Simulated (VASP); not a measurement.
Here is a VASP 6.6.1 calculation.

Contents of INCAR:

```
SYSTEM = GaN
PREC = Accurate
ENCUT = 520
EDIFF = 1E-6
ISMEAR = 0
SIGMA = 0.02
LREAL = .False.
LASPH = .True.
NELM = 120
ALGO = Normal
ISIF = 2
LWAVE = .False.
LCHARG = .False.
LDIPOL = .True.
IDIPOL = 3
DIPOL = 0.5 0.5 0.500
NBANDS = 16
GGA_COMPAT = .False.
NELMDL = -8
```

The input KPOINTS:

```
Automatic mesh
0
Gamma
  12 12 1
  0 0 0
```

POSCAR

```
GaN
1.0
    2.9780000000      0.0000000000      0.0000000000
   -1.4890000000      2.5790236525      0.0000000000
    0.0000000000      0.0000000000     28.0000000000
Ga N
1 1
Direct
    0.3333333333      0.6666666667      0.5076607143
    0.6666666667      0.3333333333      0.4923392857
```

Potentials or basis: VASP PAW LDA potentials, release 64 (Ga_d, N).

Run with:

```sh
$ cat potpaw_LDA.64/Ga_d/POTCAR potpaw_LDA.64/N/POTCAR > POTCAR
$ mpirun -np 1 vasp_std > vasp.out
```

Task: Predict the band gap on the k mesh.

Result: 1.62 eV.

Task: Estimate the largest force.

Result: 1.249 eV/Å.

Forces on the atoms (eV/Å):
```
Ga   0.000  0.000 -1.249
N    0.000  0.000  1.249
```

The LDA single point behind this (2 atoms in its input) took 3.7 min (wall time) on one MPI rank of Intel Xeon 8481C. The host was shared with other jobs, which can slow a run.
